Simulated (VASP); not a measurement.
# Si in VASP: further runs, part 2 of 2

VASP 6.6.1.

### Step 3. Single point, r2SCAN (shear xy strain +4.3%)

Input file POSCAR:

```
Si
1.0
    0.0586616622      2.7221188962      2.7221188962
    2.7221188962      0.0586616622      2.7221188962
    2.7807805584      2.7807805584      0.0000000000
Si
2
Direct
    0.0027025905      0.0027025905     -0.0027025905
    0.2472974095      0.2472974095      0.2527025905
```

Input file INCAR.step1:

```
SYSTEM = Si
ALGO     = Normal         ! electronic algorithm
EDIFF    = 1E-4           ! SCF threshold, eV
ENCUT    = 520            ! plane-wave cutoff, eV
GGA      = PE             ! functional
ISMEAR   = 0              ! smearing method
LASPH    = .TRUE.         ! aspherical terms in the spheres
LCHARG   = .FALSE.        ! write CHGCAR
LREAL    = .FALSE.        ! projectors in reciprocal space
LWAVE    = .TRUE.         ! write WAVECAR
NBANDS   = 11             ! bands
NELM     = 80             ! most SCF steps
PREC     = Accurate       ! precision mode
SIGMA    = 0.01           ! smearing width, eV
```

Input file INCAR.step2:

```
SYSTEM = Si
ALGO     = Normal         ! electronic algorithm
EDIFF    = 1E-6           ! SCF threshold, eV
ENCUT    = 520            ! plane-wave cutoff, eV
ISIF     = 2              ! what is computed and relaxed
ISMEAR   = 0              ! smearing method
ISTART   = 1            
LASPH    = .TRUE.         ! aspherical terms in the spheres
LCHARG   = .FALSE.        ! write CHGCAR
LMIXTAU  = .TRUE.       
LREAL    = .FALSE.        ! projectors in reciprocal space
LWAVE    = .FALSE.        ! write WAVECAR
METAGGA  = R2SCAN         ! meta-GGA
NBANDS   = 11             ! bands
NELM     = 80             ! most SCF steps
PREC     = Accurate       ! precision mode
SIGMA    = 0.01           ! smearing width, eV
```

Input file KPOINTS:

```
k-points
0
G
  8 8 8
  0 0 0
```

Potentials or basis: VASP PAW PBE potentials, release 64 (Si).

Launch:

```sh
$ cat potpaw_PBE.64/Si/POTCAR > POTCAR
$ cp INCAR.step1 INCAR
$ mpirun -np 1 vasp_std > vasp.out
$ cp INCAR.step2 INCAR
$ mpirun -np 1 vasp_std > vasp.out
```

Wall time 1.9 min (1 thread of Intel Xeon 6975P-C, shared host); peak memory 0.18 GiB.

It converged, with:

* Free energy: -17.5279 eV
* Pressure: -0.2 GPa
* Largest force: 0.003 eV/Å
* Band gap on the k mesh: 0.39 eV, indirect (least direct gap 2.30 eV)

Forces on the atoms (eV/Å):
```
Si   0.000  0.000 -0.003
Si   0.000  0.000  0.003
```

Stress tensor (GPa, compression positive):
```
-0.14 -3.55  0.00
-3.55 -0.14  0.00
 0.00  0.00 -0.28
```

Levels at points of the mesh, in eV from the valence-band top:
| k point | band 1 | band 2 | band 3 | band 4 | band 5 | band 6 | band 7 | band 8 |
| --- | --- | --- | --- | --- | --- | --- | --- | --- |
| (0.00, 0.00, 0.00) | -12.69 | -0.40 | -0.23 | 0.00 | 2.30 | 2.38 | 2.80 | 3.86 |
| (0.50, 0.00, 0.00) | -10.14 | -7.41 | -1.66 | -1.54 | 1.40 | 3.19 | 3.38 | 7.93 |
| (0.50, 0.50, 0.00) | -8.44 | -8.26 | -3.48 | -2.91 | 0.39 | 1.06 | 10.46 | 10.77 |
| (0.00, 0.00, 0.50) | -10.37 | -7.48 | -1.43 | -1.27 | 1.87 | 3.39 | 3.59 | 8.28 |
| (0.50, 0.00, 0.50) | -8.34 | -8.34 | -3.20 | -3.20 | 0.72 | 0.72 | 10.48 | 10.48 |

Caveat: the cell differs from its parent crystal (shear xy strain +4.3%); the PAW data sets were made with another functional, which shifts forces and pressure a little. A k mesh can miss the band edges.

### Step 4. Single point, HSE06 (strain -0.4%)

Input file POSCAR:

```
Si
1.0
    0.0000000000      2.7101415730      2.7101415730
    2.7101415730      0.0000000000      2.7101415730
    2.7101415730      2.7101415730      0.0000000000
Si
2
Direct
    0.0000000000      0.0000000000      0.0000000000
    0.2500000000      0.2500000000      0.2500000000
```

Input file INCAR.step1:

```
SYSTEM = Si
  ALGO = Normal
  EDIFF = 1E-5
  ENCUT = 520
  GGA = PE
  ISIF = 2
  ISMEAR = 0
  LASPH = .TRUE.
  LREAL = .FALSE.
  LWAVE = .TRUE.
  NBANDS = 11
  NELM = 100
  PREC = Accurate
  SIGMA = 0.01
```

Input file INCAR.step2:

```
SYSTEM = Si
  ALGO = Normal
  EDIFF = 1E-6
  ENCUT = 520
  GGA = PE
  HFSCREEN = 0.2079
  ISIF = 2
  ISMEAR = 0
  ISTART = 1
  LASPH = .TRUE.
  LCHARG = .TRUE.
  LELF = .TRUE.
  LHFCALC = .TRUE.
  LREAL = .FALSE.
  LVHAR = .TRUE.
  LWAVE = .FALSE.
  NBANDS = 11
  NELM = 100
  PREC = Accurate
  PRECFOCK = Normal
  SIGMA = 0.01
```

Input file KPOINTS:

```
k-points
0
G
  6 6 6
  0 0 0
```

Potentials or basis: VASP PAW PBE potentials, release 64 (Si).

Launch:

```sh
$ cat potpaw_PBE.64/Si/POTCAR > POTCAR
$ cp INCAR.step1 INCAR
$ mpirun -np 1 vasp_std > vasp.out
$ cp INCAR.step2 INCAR
$ mpirun -np 1 vasp_std > vasp.out
```

OUTCAR:

```text
SYSTEM = Si
   EDIFF = 1E-6
   ENCUT = 520
   GGA = PE
   HFSCREEN = 0.2079
   ISIF = 2
   ISMEAR = 0
   ISTART = 1
   LASPH = .TRUE.
   LHFCALC = .TRUE.
   LREAL = .FALSE.
   NELM = 100
   PREC = Accurate
   PRECFOCK = Normal

 ion  position               nearest neighbor table
   1  0.000  0.000  0.000-   2 2.35   2 2.35   2 2.35   2 2.35
   2  0.250  0.250  0.250-   1 2.35   1 2.35   1 2.35   1 2.35

  LATTYP: Found a face centered cubic cell.
 ALAT       =     5.4202831460

[... 412 lines left out ...]

------------------------ aborting loop because EDIFF is reached ----------------------------------------

  FORCE on cell =-STRESS in cart. coord.  units (eV):
  Direction    XX          YY          ZZ          XY          YZ          ZX
  --------------------------------------------------------------------------------------
  -------------------------------------------------------------------------------------
  Total        0.1963835      0.1963835      0.1963835      0.0000000      0.0000000     -0.0000000
  in kB        7.9033210      7.9033210      7.9033210      0.0000000      0.0000000     -0.0000000
  external PRESSURE =       7.9033210 kB  Pullay stress =       0.0000000 kB

 VOLUME and BASIS-vectors are now :
 -----------------------------------------------------------------------------
  energy-cutoff  :      520.00
  volume of cell :       39.81
      direct lattice vectors                 reciprocal lattice vectors
     0.000000000  2.710141573  2.710141573    -0.184492207  0.184492207  0.184492207
     2.710141573  0.000000000  2.710141573     0.184492207 -0.184492207  0.184492207
     2.710141573  2.710141573  0.000000000     0.184492207  0.184492207 -0.184492207

 POSITION                                       TOTAL-FORCE (eV/Angst)
 -----------------------------------------------------------------------------------
      0.00000      0.00000      0.00000        -0.000000      0.000000      0.000000
      1.35507      1.35507      1.35507         0.000000     -0.000000     -0.000000
 -----------------------------------------------------------------------------------
    total drift:                               -0.000000     -0.000000     -0.000000

  FREE ENERGIE OF THE ION-ELECTRON SYSTEM (eV)
  ---------------------------------------------------
  free  energy   TOTEN  =       -12.5322128304 eV

  energy  without entropy=      -12.5322128304  energy(sigma->0) =      -12.53221283
```

OUTCAR.step1:

```text
SYSTEM = Si
   EDIFF = 1E-5
   ENCUT = 520
   GGA = PE
   ISIF = 2
   ISMEAR = 0
[... 438 lines left out ...]
      0.00000      0.00000      0.00000         0.000000      0.000000      0.000000
      1.35507      1.35507      1.35507        -0.000000     -0.000000     -0.000000
 -----------------------------------------------------------------------------------
    total drift:                               -0.000000     -0.000000     -0.000000

  FREE ENERGIE OF THE ION-ELECTRON SYSTEM (eV)
  ---------------------------------------------------
  free  energy   TOTEN  =       -10.8176075932 eV

  energy  without entropy=      -10.8176075932  energy(sigma->0) =      -10.81760759
```

Run time: 10 min. Hardware: 1 thread of Intel Xeon 6975P-C, shared host; peak memory 0.27 GiB.

Results:

| Quantity | Value |
| --- | --- |
| Free energy | -12.5322 eV |
| Pressure | 0.8 GPa |
| Band gap on the k mesh | 1.28 eV, indirect (least direct gap 3.33 eV) |

Caveat: the cell differs from its parent crystal (strain -0.4%); the PAW data sets were made with another functional, which shifts forces and pressure a little. A k mesh can miss the band edges.

### Step 5. Overview

```tsv
level	cell	k mesh	smearing	grid for exact exchange (PRECFOCK)	screening parameter	gap on the mesh (eV)	pressure (GPa)
PBE	a = 3.850, b = 3.850, c = 3.933 Å, angles 59.3, 59.3, 58.6°, 2 atoms	8 × 8 × 8	fermi-dirac 0.02 eV	-	-	0.21	1.3
r2SCAN	a = 3.850, b = 3.850, c = 3.933 Å, angles 59.3, 59.3, 58.6°, 2 atoms	8 × 8 × 8	gaussian 0.01 eV	-	-	0.39	-0.2
HSE06	a = 3.833 Å, angles 60.0°, 2 atoms	6 × 6 × 6	gaussian 0.01 eV	Normal	0.2079 1/Å	1.28	0.8
```

Alike in all rows: task single point; potentials or basis VASP PAW PBE potentials, release 64 (Si); no spin polarisation; cutoff (eV) 520.

Caveats: the PAW data sets were made with another functional, which shifts forces and pressure a little (some runs).

Total energies depend on the potentials used, so only differences within one code and one set of settings carry meaning.
